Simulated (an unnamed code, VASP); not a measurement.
Se: VASP beside the unnamed code

Contents of POSCAR:

```
Se
1.0
    4.5482246969      0.0000000000      0.0000000000
   -2.2741123485      3.9388781297      0.0000000000
    0.0000000000      0.0000000000      4.9761770836
Se
3
Direct
    0.2153192120      0.0000000000      0.3333333333
    0.0000000000      0.2153192120      0.6666666667
    0.7846807880      0.7846807880      0.0000000000
```

Contents of INCAR.step1:

```
SYSTEM = Se
ALGO = Normal
EDIFF = 1E-5
ENCUT = 550
GGA = PE
GGA_COMPAT = .FALSE.
ISMEAR = 0
LASPH = .TRUE.
LCHARG = .FALSE.
LREAL = .FALSE.
LWAVE = .TRUE.
NBANDS = 16
NELM = 120
PREC = Accurate
SIGMA = 0.01
```

Contents of INCAR.step2:

```
SYSTEM = Se
ALGO = Normal
EDIFF = 1E-6
ENCUT = 550
GGA_COMPAT = .FALSE.
ISIF = 2
ISMEAR = 0
ISTART = 1
LASPH = .TRUE.
LCHARG = .FALSE.
LMIXTAU = .TRUE.
LREAL = .FALSE.
LWAVE = .FALSE.
METAGGA = R2SCAN
NBANDS = 16
NELM = 120
PREC = Accurate
SIGMA = 0.01
```

The input KPOINTS:

```
k-points
0
G
  6 6 4
  0 0 0
```

Input for the unnamed code:

```yaml
crystal:
  lattice:
    - [4.54822469694, 0.0, 0.0]
    - [-2.27411234847, 3.93887812967, 0.0]
    - [0.0, 0.0, 4.97617708355]
  atoms:
    - { symbol: Se, position: [0.21531921204, 0.0, 0.333333333333] }
    - { symbol: Se, position: [0.0, 0.21531921204, 0.666666666667] }
    - { symbol: Se, position: [0.78468078796, 0.78468078796, 0.0] }
kpoints:
  mp_grid: { grid: [6, 6, 4] }
scf:
  occupations: { method: fixed }
  convergence: { dr2_threshold: 1.0e-10 }
hamiltonian:
  xc: r2scan
  pseudopotentials: { kind: paw }
output:
  forces: true
  stress: true
  eigenstates:
    kpoints:
      - [0.0, 0.0, 0.0]
      - [-0.666666667, 0.333333333, 0.5]
      - [0.0, 0.0, 0.5]
      - [0.5, -0.5, 0.5]
      - [0.0, 0.5, 0.5]
      - [0.5, 0.0, -0.5]
      - [-0.5, 0.0, 0.0]
      - [-0.5, 0.5, 0.0]
      - [0.0, -0.5, 0.0]
  eigenvalues: true
```

Change from the starting cell: film at in-plane strain +0.01.

Alike in both runs: task single point; functional r2SCAN; k mesh 6 × 6 × 4; no spin polarisation.

|  | VASP | unnamed code |
| --- | --- | --- |
| version | VASP 6.6.1 | unnamed code |
| potentials or method | VASP PAW PBE potentials, release 64 (Se) | PAW with the unnamed code's default frozen-core files, scalar-relativistic |
| plane-wave cutoff (eV) | 550 | 500 |
| occupations | gaussian, width 0.01 eV | fixed |
| valence electrons in the cell | 18 | 48 |

```tsv
	VASP	unnamed code	unnamed code less VASP
gap on the k mesh at the Fermi level (eV)	1.38	1.39	+0.010
pressure (GPa)	-0.1	-0.1	+0.03
traceless stress, the component that is largest in VASP (GPa)	0.06	0.08	+0.020
```

VASP's potentials were made for PBE, not for r2SCAN. VASP's potentials hold 18 valence electrons a cell and the unnamed code's 48, so a difference there can come from the potentials and not from the codes.

How long it took:

|  | VASP | unnamed code |
| --- | --- | --- |
| wall time | not given | 11 s |
| run on | 1 core | 1 thread |
| processor | Intel Xeon 8259CL | Intel Xeon Platinum 8488C (Sapphire Rapids) |
| launch command | `mpirun -np 1 vasp_std > vasp.out` | `dft run input.yaml --threads 1 --pin off --max-ram 3072MiB --backend cpu --events-out ev --progress --plain --runs-dir out` |

Each run was timed once on a shared host, so it is rough. A run may also have computed things that aren't shown. The unnamed code was a development build.
